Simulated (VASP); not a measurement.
A run of VASP 6.6.1 is set up as follows.

File INCAR:

```
SYSTEM = ZnO
PREC = Accurate
ENCUT = 520
EDIFF = 1E-6
ISMEAR = 0
SIGMA = 0.02
LREAL = .FALSE.
LASPH = .TRUE.
NELM = 120
ALGO = Normal
ISIF = 2
LWAVE = .FALSE.
LCHARG = .FALSE.
LDIPOL = .TRUE.
IDIPOL = 3
DIPOL = 0.5 0.5 0.500
NBANDS = 16
GGA_COMPAT = .FALSE.
NELMDL = -8
```

KPOINTS

```
regular mesh
0
G
  12 12 1
  0 0 0
```

Contents of POSCAR:

```
ZnO
1.0
    3.2010000000      0.0000000000      0.0000000000
   -1.6005000000      2.7721473175      0.0000000000
    0.0000000000      0.0000000000     28.0000000000
Zn O
1 1
Direct
    0.3333333333      0.6666666667      0.5127500000
    0.6666666667      0.3333333333      0.4872500000
```

Potentials or basis: VASP PAW LDA potentials, release 64 (Zn, O).

Command:

```bash
$ cat potpaw_LDA.64/Zn/POTCAR potpaw_LDA.64/O/POTCAR > POTCAR
$ mpirun -np 1 vasp_std > vasp.out
```

**Question.** What does it give for the band gap on the k mesh?

**Answer.** 0.95 eV.

**Question.** Predict the largest force.

**Answer.** 3.063 eV/Å.

Forces on the atoms (eV/Å):
```
Zn   0.000  0.000 -3.063
O    0.000  0.000  3.063
```

Timing: the LDA single point behind this (2 atoms in its input) took 1.8 min of wall time on one MPI rank of Intel Xeon 8481C. The host was shared, so the time is rough.
